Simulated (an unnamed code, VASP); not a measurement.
Two plane-wave programs on SiH2Cl2

```xyz
5
Lattice="5.8227 0.0000 0.0000 0.0000 7.6187 0.0000 0.0000 0.0000 30.0021" Properties=species:S:1:pos:R:3 pbc="T T T"
Cl    2.9943    6.6844   20.7637
Cl    2.1981    7.5266   17.6328
Si    2.5778    5.9198   18.9037
H     3.7763    5.2197   18.3932
H     1.3381    5.1154   18.9778
```

Alike in both runs: task single point; functional PBE; dispersion D3(BJ); k mesh 3 × 2 × 1; occupations gaussian, width 0.05 eV; no spin polarisation.

|  | VASP | unnamed code |
| --- | --- | --- |
| version | VASP 6.6.1 | unnamed code |
| potentials or method | VASP PAW PBE potentials, release 64 (Cl, Si, H) | scalar-relativistic, plane waves, PAW |
| plane-wave cutoff (eV) | 400 | 420 |
| valence electrons in the cell | 20 | 20 |

The unnamed code gave:

| Quantity | Value |
| --- | --- |
| gap on the k mesh at the Fermi level (eV) | 6.23 |
| least direct gap on the mesh (eV) | 6.23 |
| rms of the force components (eV/Å) | 0.213 |

Estimate VASP's values.

gap on the k mesh at the Fermi level (eV): 6.25; least direct gap on the mesh (eV): 6.25; rms of the force components (eV/Å): 0.227.

Time and hardware:

- unnamed code: 4.2 s of wall time on 4 threads of an Intel Xeon Platinum 8259CL (Skylake/Cascade Lake), started by `dft run input.yaml --threads 4 --pin off --max-ram 10240MiB --backend cpu --events-out ev --progress --plain --runs-dir out`.

Each time is that of a single run on a shared host, so it is rough. A run may also have computed things that aren't shown. The unnamed code was a development build.
